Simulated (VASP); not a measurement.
# BaZrO3 (Pm-3m) in VASP: single point with PBE+D3(BJ)

Aim: the single point of BaZrO3 with PBE+D3(BJ).

Everything below comes from runs of VASP 6.6.1. Logs are shortened: lines on timing, memory, paths and dates and some standing lists are left out, and cuts for length are marked.

## Step 1: The cell of the first run

It takes space group Pm-3m (No. 221, cubic). The conventional cell has a = 4.203 Å, b = 4.203 Å, c = 4.203 Å, α = 90.00°, β = 90.00°, γ = 90.00°. Within 3.9 Å of Ba (site symmetry m-3m) lie 12 O at 2.97 Å and 8 Zr at 3.64 Å. Within 2.8 Å of Zr (site symmetry m-3m) lie 6 O at 2.10 Å. Within 2.8 Å of O (site symmetry 4/mmm) lie 2 Zr at 2.10 Å.

## Step 2: Single point, PBE+D3(BJ)

Input file INCAR:

```
SYSTEM = BaZrO3
PREC = Accurate
ENCUT = 600
EDIFF = 1E-6
ISMEAR = 0
SIGMA = 0.02
LREAL = .False.
LASPH = .True.
NELM = 120
ALGO = Normal
ISIF = 2
LWAVE = .False.
LCHARG = .False.
GGA = PE
IVDW = 12
NBANDS = 28
GGA_COMPAT = .False.
```

Input file KPOINTS:

```
Automatic mesh
0
Gamma
  6 6 6
  0 0 0
```

Input file POSCAR:

```
BaZrO3
1.0
    4.2028681576      0.0000000000      0.0000000000
    0.0000000000      4.2028681576      0.0000000000
    0.0000000000      0.0000000000      4.2028681576
Ba Zr O
1 1 3
Direct
    0.0000000000      0.0000000000      0.0000000000
    0.5000000000      0.5000000000      0.5000000000
    0.5000000000      0.5000000000      0.0000000000
    0.0000000000      0.5000000000      0.5000000000
    0.5000000000      0.0000000000      0.5000000000
```

Potentials or basis: VASP PAW PBE potentials, release 64 (Ba_sv, Zr_sv, O).

Launch:

```sh
> cat potpaw_PBE.64/Ba_sv/POTCAR potpaw_PBE.64/Zr_sv/POTCAR potpaw_PBE.64/O/POTCAR > POTCAR
> mpirun -np 1 vasp_std > vasp.out
```

OUTCAR:

```text
SYSTEM = BaZrO3
   PREC = Accurate
   ENCUT = 600
   EDIFF = 1E-6
   ISMEAR = 0
   LREAL = .False.
   LASPH = .True.
   NELM = 120
   ISIF = 2
   GGA = PE
   IVDW = 12
 IVDW          = 12

 ion  position               nearest neighbor table
   1  0.000  0.000  0.000-   3 2.97   4 2.97   5 2.97   4 2.97   5 2.97   3 2.97   4 2.97   4 2.97
                             3 2.97   5 2.97   5 2.97   3 2.97   2 3.64   2 3.64   2 3.64   2 3.64
   2  0.500  0.500  0.500-   3 2.10   4 2.10   5 2.10   3 2.10   5 2.10   4 2.10   1 3.64   1 3.64
                             1 3.64   1 3.64   1 3.64   1 3.64   1 3.64   1 3.64
   3  0.500  0.500  0.000-   2 2.10   2 2.10   1 2.97   1 2.97   1 2.97   1 2.97
   4  0.000  0.500  0.500-   2 2.10   2 2.10   1 2.97   1 2.97   1 2.97   1 2.97
   5  0.500  0.000  0.500-   2 2.10   2 2.10   1 2.97   1 2.97   1 2.97   1 2.97

  LATTYP: Found a simple cubic cell.
 ALAT       =     4.2028681576

  Lattice vectors:

 A1 = (   4.2028681576,   0.0000000000,   0.0000000000)
 A2 = (   0.0000000000,   4.2028681576,   0.0000000000)
 A3 = (   0.0000000000,   0.0000000000,   4.2028681576)

Analysis of symmetry for initial positions (statically):
=====================================================================
 Subroutine PRICEL returns:
 Original cell was already a primitive cell.

 Routine SETGRP: Setting up the symmetry group for a
 simple cubic supercell.

 Subroutine GETGRP returns: Found 48 space group operations
 (whereof 48 operations were pure point group operations)
 out of a pool of 48 trial point group operations.

The static configuration has the point symmetry O_h .

Analysis of symmetry for dynamics (positions and initial velocities):
=====================================================================
 Subroutine PRICEL returns:
 Original cell was already a primitive cell.

 Routine SETGRP: Setting up the symmetry group for a
 simple cubic supercell.

 Subroutine GETGRP returns: Found 48 space group operations
 (whereof 48 operations were pure point group operations)
 out of a pool of 48 trial point group operations.

The dynamic configuration has the point symmetry O_h .

 Subroutine INISYM returns: Found 48 space group operations
 (whereof 48 operations are pure point group operations),
 and found     1 'primitive' translations

----------------------------------------------------------------------------------------

                                     Primitive cell

  volume of cell :      74.2399

[... 92 lines left out ...]
   NSW    =      0    number of steps for IOM
   IBRION =     -1    ionic relax: 0-MD 1-quasi-New 2-CG
   NFREE  =      0    steps in history (QN), initial steepest desc. (CG)
   ISIF   =      2    stress and relaxation
   ISYM   =      2    0-nonsym 1-usesym 2-fastsym
   POTIM  = 0.5000    time-step for ionic-motion
   TEBEG  =    0.0;   TEEND  =   0.0 temperature during run
   PSTRESS=    0.0 pullay stress
   NELECT =      40.0000    total number of electrons
   NUPDOWN=      -1.0000    fix difference up-down
   EMIN   =  10.00;   EMAX   =-10.00  energy-range for DOS
   EFERMI =   0.00;   METHOD = LEGACY
   ISMEAR =     0;   SIGMA  =   0.02  broadening in eV -4-tet -1-fermi 0-gaus
   EFERMI_NEDOS =   21; number of points for ismear=-14 and -15
   IALGO  =     38    algorithm
   IMIX   =      4    mixing-type and parameters
     AMIX     =   0.40;   BMIX     =  1.00
     AMIX_MAG =   1.60;   BMIX_MAG =  1.00
  volume/ion in A,a.u.               =      14.85       100.20
  Fermi-wavevector in a.u.,A,eV,Ry     =   1.332138  2.517375 24.144768  1.774590
  Thomas-Fermi vector in A             =   2.461095
   LORBIT       =      0    0 simple, 1 ext, 2 COOP (PROOUT), +10 PAW based schemes
   GGA     = PE    functional components
   LHFCALC =     F    Hartree Fock is set to
   AEXX    =    0.0000 exact exchange contribution
   IVDW    =    12    specifies the selected vdW correction
   LEPSILON=     F    determine dielectric tensor
   LRPA    =     F    only Hartree local field effects (RPA)
 non-spin polarized calculation
 Gauss-broadening in eV      SIGMA  =   0.02
  energy-cutoff  :      600.00
  volume of cell :       74.24
 maximum number of plane-waves:      2517
 NGX is ok and might be reduce to    36
   NGX = 17   NGY = 17   NGZ = 17

 number of electron      40.0000014 magnetization

 Free energy of the ion-electron system (eV)
  ---------------------------------------------------
  ext. energy  EPLUGINS =         0.00000000
  ---------------------------------------------------
  free energy    TOTEN  =       -41.71102934 eV

  energy without entropy =      -41.71102934  energy(sigma->0) =      -41.71102934

 E-fermi :   3.8393     XC(G=0): -10.7295

 val. band max:        3.7293838045   @ k =   0.5000   0.5000   0.5000
 cond. band min:       6.9012988673   @ k =   0.0000   0.0000   0.0000
 fundamental gap:      3.1719150629
 Fermi energy:         3.8392667733

 k-point     1 :       0.0000    0.0000    0.0000
  band No.  band energies     occupation
      1     -43.3414      2.00000
      2     -21.6109      2.00000
      3     -21.4917      2.00000
      4     -21.4917      2.00000
      5     -21.4917      2.00000
      6     -12.6279      2.00000
[... 609 lines left out ...]
     27      12.8197      0.00000
     28      12.8197      0.00000

------------------------ aborting loop because EDIFF is reached ----------------------------------------

 Edisp (eV)   -1.21885

 E8    (eV) :    -0.5709

  FORCE on cell =-STRESS in cart. coord.  units (eV):
  Direction    XX          YY          ZZ          XY          YZ          ZX
  --------------------------------------------------------------------------------------
  -------------------------------------------------------------------------------------
  Total       0.40134     0.40134     0.40134    -0.00000    -0.00000     0.00000
  in kB       8.66128     8.66128     8.66128    -0.00000    -0.00000     0.00000
  external pressure =        8.66 kB  Pullay stress =        0.00 kB

 VOLUME and BASIS-vectors are now :
 -----------------------------------------------------------------------------
  energy-cutoff  :      600.00
  volume of cell :       74.24
      direct lattice vectors                 reciprocal lattice vectors
     4.202868158  0.000000000  0.000000000     0.237932755  0.000000000  0.000000000
     0.000000000  4.202868158  0.000000000     0.000000000  0.237932755  0.000000000
     0.000000000  0.000000000  4.202868158     0.000000000  0.000000000  0.237932755

 POSITION                                       TOTAL-FORCE (eV/Angst)
 -----------------------------------------------------------------------------------
      0.00000      0.00000      0.00000         0.000000      0.000000      0.000000
      2.10143      2.10143      2.10143         0.000000      0.000000      0.000000
      2.10143      2.10143      0.00000         0.000000      0.000000      0.000000
      0.00000      2.10143      2.10143         0.000000      0.000000      0.000000
      2.10143      0.00000      2.10143         0.000000      0.000000      0.000000
 -----------------------------------------------------------------------------------
    total drift:                                0.000000      0.000000      0.000000

  FREE ENERGIE OF THE ION-ELECTRON SYSTEM (eV)
  ---------------------------------------------------
  free  energy   TOTEN  =       -42.9298795436 eV

  energy  without entropy=      -42.9298795436  energy(sigma->0) =      -42.92987954
```

stdout:

```text
POSCAR found type information on POSCAR BaZrO
 POSCAR found :  3 types and       5 ions
 scaLAPACK will be used
 LDA part: xc-table for (Slater+PW92), standard interpolation
 POSCAR, INCAR and KPOINTS ok, starting setup
 FFT: planning ... GRIDC
 FFT: planning ... GRID_SOFT
 FFT: planning ... GRID
 WAVECAR not read
 entering main loop
```

It took 46 s on 1 thread of Intel Xeon 8481C, shared host; peak memory 0.24 GiB.

Results:

```
Free energy                : -42.9299 eV
Pressure                   : 0.9 GPa
Band gap on the k mesh     : 3.17 eV (least direct gap 3.41 eV)
Dispersion energy per atom : -0.244 eV
```

Caveat: spin-orbit coupling is left out, which moves the levels of the heavy elements.
